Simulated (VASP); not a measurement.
Wanted: the native input for a VASP 6.6.1 run.

```yaml
Task: relaxation of cell and atoms
Functional: LDA
Potentials_or_basis: VASP PAW LDA potentials, release 64 (Hf_pv, N)
Cutoff: 600 eV
k_mesh: 16 × 16 × 16
Occupations: gaussian, width 0.2 eV
Spin: no spin polarisation
Dipole_correction: no
Further_INCAR_settings: ALGO = Normal; EDIFF = 1e-07; IBRION = 2; EDIFFG = -0.005; NSW = 80; ISIF = 3
```

The structure of HfN lies in POSCAR:

```
HfN
1.0
    0.0000000000      2.2650000000      2.2650000000
    2.2650000000      0.0000000000      2.2650000000
    2.2650000000      2.2650000000      0.0000000000
Hf N
1 1
Direct
    0.0000000000      0.0000000000      0.0000000000
    0.5000000000      0.5000000000      0.5000000000
```

These files were run (other wordings do the same):

INCAR

```
SYSTEM = HfN
  PREC = Accurate
  ENCUT = 600
  EDIFF = 1E-7
  ISMEAR = 0
  SIGMA = 0.2
  LREAL = .False.
  LASPH = .True.
  NELM = 80
  ALGO = Normal
  ISIF = 3
  LWAVE = .False.
  LCHARG = .False.
  GGA = CA
  IBRION = 2
  NSW = 80
  EDIFFG = -0.005
```

KPOINTS

```
regular mesh
0
Gamma
  16 16 16
  0 0 0
```

Potentials or basis: VASP PAW LDA potentials, release 64 (Hf_pv, N).

Launch:

```bash
$ cat potpaw_LDA.64/Hf_pv/POTCAR potpaw_LDA.64/N/POTCAR > POTCAR
$ mpirun -np 1 vasp_std > vasp.out
```

Results of the run:

| Quantity | Value |
| --- | --- |
| Relaxed volume | 11.10 Å³/atom |
| Relaxed cell | a = 3.155 Å, b = 3.155 Å, c = 3.155 Å, α = 60.00°, β = 60.00°, γ = 60.00° |
| Space group after relaxing (to 0.1 Å) | Fm-3m (No. 225) |
| Energy gained by relaxing | 21.3 meV/atom |
| Ionic steps | 4 |
| Pressure after relaxing | 0.0 GPa |
| Band gap on the k mesh | zero (an odd number of electrons rules out a gap without spin polarisation) |

Caveat: spin-orbit coupling is left out, which moves the levels of the heavy elements; an odd number of electrons without spin polarisation forces a metal; a magnetic or distorted state may lie lower.

Wall time 56 s on 1 thread of Intel(R) Xeon(R) 6975P-C (Granite Rapids), on a shared host, peak memory 0.19 GiB.
